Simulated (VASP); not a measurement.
# MgO in VASP: a series of runs

The runs below take MgO through single point, with PBE.

All numbers are computed with VASP 6.6.1; they aren't measurements. Logs are shortened: lines on timing, memory, paths and dates and some standing lists are left out, and cuts for length are marked.

### 1 The cell of the first run

The cell holds a slab with vacuum, 2 atoms: a = 3.306 Å, b = 3.306 Å, c = 28.000 Å, α = 90.00°, β = 90.00°, γ = 120.00°.

### 2 Single point, PBE

File INCAR:

```
SYSTEM = MgO
PREC     = Accurate       ! precision mode
ENCUT    = 520            ! plane-wave cutoff, eV
EDIFF    = 1E-6           ! SCF threshold, eV
ISMEAR   = 0              ! smearing method
SIGMA    = 0.02           ! smearing width, eV
LREAL    = .False.        ! projectors in reciprocal space
LASPH    = .True.         ! aspherical terms in the spheres
NELM     = 120            ! most SCF steps
ALGO     = Normal         ! electronic algorithm
ISIF     = 2              ! what is computed and relaxed
LWAVE    = .False.        ! write WAVECAR
LCHARG   = .False.        ! write CHGCAR
LDIPOL   = .True.       
IDIPOL   = 3            
DIPOL    = 0.5 0.5 0.500
GGA      = PE             ! functional
NBANDS   = 11             ! bands
GGA_COMPAT= .False.      
NELMDL   = -8
```

File KPOINTS:

```
regular mesh
0
Gamma
  9 9 1
  0 0 0
```

File POSCAR:

```
MgO
1.0
    3.3060000000      0.0000000000      0.0000000000
   -1.6530000000      2.8630799849      0.0000000000
    0.0000000000      0.0000000000     28.0000000000
Mg O
1 1
Direct
    0.3333333333      0.6666666667      0.5153035714
    0.6666666667      0.3333333333      0.4846964286
```

Potentials or basis: VASP PAW PBE potentials, release 64 (Mg, O).

Run with:

```sh
$ cat potpaw_PBE.64/Mg/POTCAR potpaw_PBE.64/O/POTCAR > POTCAR
$ mpirun -np 1 vasp_std > vasp.out
```

OUTCAR:

```text
SYSTEM = MgO
   PREC = Accurate
   ENCUT = 520
   EDIFF = 1E-6
   ISMEAR = 0
   LREAL = .False.
   LASPH = .True.
   NELM = 120
   ISIF = 2
   GGA = PE
   NELMDL = -8

 ion  position               nearest neighbor table
   1  0.333  0.667  0.515-   2 2.09   2 2.09   2 2.09
   2  0.667  0.333  0.485-   1 2.09   1 2.09   1 2.09

  LATTYP: Found a hexagonal cell.
 ALAT       =     3.3060000000
 C/A-ratio  =     8.4694494858

  Lattice vectors:

 A1 = (   3.3060000000,   0.0000000000,   0.0000000000)
 A2 = (  -1.6530000000,   2.8630799849,   0.0000000000)
 A3 = (   0.0000000000,   0.0000000000,  28.0000000000)

Analysis of symmetry for initial positions (statically):
=====================================================================
 Subroutine PRICEL returns:
 Original cell was already a primitive cell.

 Routine SETGRP: Setting up the symmetry group for a
 hexagonal supercell.

 Subroutine GETGRP returns: Found  6 space group operations
 (whereof  6 operations were pure point group operations)
 out of a pool of 24 trial point group operations.

The static configuration has the point symmetry C_3v.

Analysis of symmetry for dynamics (positions and initial velocities):
=====================================================================
 Subroutine PRICEL returns:
 Original cell was already a primitive cell.

 Routine SETGRP: Setting up the symmetry group for a
 hexagonal supercell.

 Subroutine GETGRP returns: Found  6 space group operations
 (whereof  6 operations were pure point group operations)
 out of a pool of 24 trial point group operations.

The dynamic configuration has the point symmetry C_3v.

 Subroutine INISYM returns: Found  6 space group operations
 (whereof  6 operations are pure point group operations),
 and found     1 'primitive' translations

----------------------------------------------------------------------------------------

                                     Primitive cell

  volume of cell :     265.0296

  direct lattice vectors                    reciprocal lattice vectors
     3.306000000  0.000000000  0.000000000     0.302480339  0.174637105  0.000000000
    -1.653000000  2.863079985  0.000000000     0.000000000  0.349274210  0.000000000
     0.000000000  0.000000000 28.000000000     0.000000000  0.000000000  0.035714286

  length of vectors
     3.306000000  3.306000000 28.000000000     0.349274210  0.349274210  0.035714286

  position of ions in fractional coordinates (direct lattice)
     0.333333333  0.666666667  0.515303571
     0.666666667  0.333333333  0.484696429

  ion indices of the primitive-cell ions
   primitive index   ion index
                 1           1
                 2           2

----------------------------------------------------------------------------------------

 KPOINTS: regular mesh

Automatic generation of k-mesh.
 Grid dimensions read from file:
 generate k-points for:    9    9    1

 Generating k-lattice:

  Cartesian coordinates                     Fractional coordinates (reciprocal lattice)
     0.033608927  0.019404123  0.000000000     0.111111111 -0.000000000  0.000000000
     0.000000000  0.038808246  0.000000000     0.000000000  0.111111111  0.000000000
     0.000000000  0.000000000  0.035714286     0.000000000  0.000000000  1.000000000

  Length of vectors
     0.038808246  0.038808246  0.035714286

  Shift w.r.t. Gamma in fractional coordinates (k-lattice)
     0.000000000  0.000000000  0.000000000

 Subroutine IBZKPT returns following result:
 ===========================================

 Found     12 irreducible k-points:

 Following reciprocal coordinates:
            Coordinates               Weight
  0.000000  0.000000  0.000000      1.000000
  0.111111 -0.000000  0.000000      6.000000
  0.222222 -0.000000  0.000000      6.000000
  0.333333  0.000000  0.000000      6.000000
  0.444444 -0.000000  0.000000      6.000000
  0.111111  0.111111  0.000000      6.000000
  0.222222  0.111111  0.000000     12.000000
  0.333333  0.111111  0.000000     12.000000
  0.444444  0.111111  0.000000      6.000000
  0.222222  0.222222  0.000000      6.000000
  0.333333  0.222222  0.000000     12.000000
  0.333333  0.333333  0.000000      2.000000
   k-points           NKPTS =     12   k-points in BZ     NKDIM =     12   number of bands    NBANDS=     11
   number of dos      NEDOS =    301   number of ions     NIONS =      2
   total plane-waves  NPLWV = 164640
   dimension x,y,z NGX =    28 NGY =   28 NGZ =  210
   dimension x,y,z NGXF=    56 NGYF=   56 NGZF=  420
   ions per type =               1   1
   NGX,Y,Z   is equivalent  to a cutoff of  14.08, 14.08, 12.47 a.u.
   NGXF,Y,Z  is equivalent  to a cutoff of  28.16, 28.16, 24.94 a.u.
 SYSTEM =  MgO
   PREC   = accura    normal or accurate (medium, high low for compatibility)
   ISTART =      0    job   : 0-new  1-cont  2-samecut
   ICHARG =      2    charge: 1-file 2-atom 10-const
   ISPIN  =      1    spin polarized calculation?
   LNONCOLLINEAR =      F non collinear calculations
   LSORBIT =      F    spin-orbit coupling
   LASPH  =      T    aspherical Exc in radial PAW
   ENCUT  =  520.0 eV  38.22 Ry    6.18 a.u.   6.15  6.15 52.06*2*pi/ulx,y,z
   NELM   =    120;   NELMIN=  2; NELMDL= -8     # of ELM steps
   EDIFF  = 0.1E-05   stopping-criterion for ELM
   LREAL  =      F    real-space projection
[... 7 lines left out ...]
   TEBEG  =    0.0;   TEEND  =   0.0 temperature during run
   PSTRESS=    0.0 pullay stress
   NELECT =       8.0000    total number of electrons
   NUPDOWN=      -1.0000    fix difference up-down
   EMIN   =  10.00;   EMAX   =-10.00  energy-range for DOS
   EFERMI =   0.00;   METHOD = LEGACY
   ISMEAR =     0;   SIGMA  =   0.02  broadening in eV -4-tet -1-fermi 0-gaus
   EFERMI_NEDOS =   21; number of points for ismear=-14 and -15
   IALGO  =     38    algorithm
   IMIX   =      4    mixing-type and parameters
     AMIX     =   0.40;   BMIX     =  1.00
     AMIX_MAG =   1.60;   BMIX_MAG =  1.00
  volume/ion in A,a.u.               =     132.51       894.25
  Fermi-wavevector in a.u.,A,eV,Ry     =   0.509730  0.963250  3.535127  0.259824
  Thomas-Fermi vector in A             =   1.522383
   LORBIT       =      0    0 simple, 1 ext, 2 COOP (PROOUT), +10 PAW based schemes
   GGA     = PE    functional components
   LHFCALC =     F    Hartree Fock is set to
   AEXX    =    0.0000 exact exchange contribution
   IVDW    =     0    specifies the selected vdW correction
   LEPSILON=     F    determine dielectric tensor
   LRPA    =     F    only Hartree local field effects (RPA)
 non-spin polarized calculation
 Gauss-broadening in eV      SIGMA  =   0.02
  energy-cutoff  :      520.00
  volume of cell :      265.03
 maximum number of plane-waves:      7166
 NGX is ok and might be reduce to    28
   NGX = 13   NGY = 13   NGZ =105

 number of electron       8.0000000 magnetization

 dipolmoment           0.000000      0.000000     -0.292018 electrons x Angstroem

 Free energy of the ion-electron system (eV)
  ---------------------------------------------------
  ext. energy  EPLUGINS =         0.00000000
  ---------------------------------------------------
  free energy    TOTEN  =        -9.21048544 eV

  energy without entropy =       -9.21048544  energy(sigma->0) =       -9.21048544

 E-fermi :  -4.9039     XC(G=0):  -1.4907

 val. band max:       -5.0129914624   @ k =   0.0000   0.0000   0.0000
 cond. band min:      -4.4020865774   @ k =   0.0000   0.0000   0.0000
 fundamental gap:      0.6109048850
 Fermi energy:        -4.9039225568

 k-point     1 :       0.0000    0.0000    0.0000
  band No.  band energies     occupation
      1     -20.4280      2.00000
      2      -7.3620      2.00000
      3      -5.0130      2.00000
      4      -5.0130      2.00000
      5      -4.4021      0.00000
      6      -2.1838      0.00000
      7      -1.5866      0.00000
      8      -0.5991      0.00000
      9       0.6459      0.00000
     10       1.8865      0.00000
     11       2.9786      0.00000

 k-point     2 :       0.1111   -0.0000    0.0000
  band No.  band energies     occupation
      1     -20.3891      2.00000
      2      -7.2368      2.00000
      3      -5.3201      2.00000
      4      -5.0562      2.00000
      5      -4.2263      0.00000
      6      -1.9531      0.00000
      7      -1.3550      0.00000
      8      -0.3587      0.00000
      9       0.9069      0.00000
     10       2.1645      0.00000
     11       3.1856      0.00000

 k-point     3 :       0.2222   -0.0000    0.0000
  band No.  band energies     occupation
      1     -20.2889      2.00000
      2      -6.9439      2.00000
      3      -5.8592      2.00000
      4      -5.1627      2.00000
      5      -3.8073      0.00000
      6      -1.2821      0.00000
      7      -0.6777      0.00000
      8       0.3285      0.00000
      9       1.6224      0.00000
     10       2.9027      0.00000
     11       3.7238      0.00000
[... 99 lines left out ...]
 k-point    11 :       0.3333    0.2222    0.0000
  band No.  band energies     occupation
      1     -20.0599      2.00000
      2      -6.8254      2.00000
      3      -5.9705      2.00000
      4      -5.6588      2.00000
      5      -1.5287      0.00000
      6       0.2037      0.00000
      7       1.8928      0.00000
      8       2.2247      0.00000
      9       2.7052      0.00000
     10       3.6711      0.00000
     11       4.0411      0.00000

 k-point    12 :       0.3333    0.3333    0.0000
  band No.  band energies     occupation
      1     -20.0392      2.00000
      2      -6.5042      2.00000
      3      -6.4293      2.00000
      4      -5.5971      2.00000
      5      -0.4090      0.00000
      6      -0.2559      0.00000
      7       0.8719      0.00000
      8       3.6532      0.00000
      9       3.8272      0.00000
     10       3.9174      0.00000
     11       4.3873      0.00000

------------------------ aborting loop because EDIFF is reached ----------------------------------------

 vacuum level on the upper side and lower side of the slab       (xc-potential included)        -2.790         2.729

  FORCE on cell =-STRESS in cart. coord.  units (eV):
  Direction    XX          YY          ZZ          XY          YZ          ZX
  --------------------------------------------------------------------------------------
  -------------------------------------------------------------------------------------
  Total       -1.5693963     -1.5693963     -3.4125248      0.0000000      0.0000000      0.0000000
  in kB       -9.4874356     -9.4874356    -20.6296586      0.0000000      0.0000000      0.0000000
  external PRESSURE =     -13.2015099 kB  Pullay stress =       0.0000000 kB

 VOLUME and BASIS-vectors are now :
 -----------------------------------------------------------------------------
  energy-cutoff  :      520.00
  volume of cell :      265.03
      direct lattice vectors                 reciprocal lattice vectors
     3.306000000  0.000000000  0.000000000     0.302480339  0.174637105  0.000000000
    -1.653000000  2.863079985  0.000000000     0.000000000  0.349274210  0.000000000
     0.000000000  0.000000000 28.000000000     0.000000000  0.000000000  0.035714286

 POSITION                                       TOTAL-FORCE (eV/Angst)
 -----------------------------------------------------------------------------------
     -0.00000      1.90872     14.42850         0.000000     -0.000000     -3.991612
      1.65300      0.95436     13.57150        -0.000000      0.000000      3.991612
 -----------------------------------------------------------------------------------
    total drift:                               -0.000000      0.000000     -0.000223

  FREE ENERGIE OF THE ION-ELECTRON SYSTEM (eV)
  ---------------------------------------------------
  free  energy   TOTEN  =        -9.2104854434 eV

  energy  without entropy=       -9.2104854434  energy(sigma->0) =       -9.21048544

 vacuum level on the upper side and lower side of the slab        -2.188         3.418
```

It took 2.9 min on 1 thread of Intel Xeon 8481C, shared host; peak memory 0.4 GiB.

Results:

| Item | Value |
| --- | --- |
| Free energy | -9.2105 eV |
| Largest force | 3.992 eV/Å |
| Band gap on the k mesh | 0.61 eV |

Forces on the atoms (eV/Å):
```
Mg   0.000  0.000 -3.992
O    0.000  0.000  3.992
```

Levels at points of the mesh, in eV from the valence-band top:
```csv
k point,band 1,band 2,band 3,band 4,band 5,band 6,band 7,band 8
"(0.00, 0.00, 0.00)",-15.42,-2.35,0.00,0.00,0.61,2.83,3.43,4.41
```

Caveat: semilocal functionals underestimate gaps, and a narrow one can read as zero.

(Continued in part 2 of 2.)
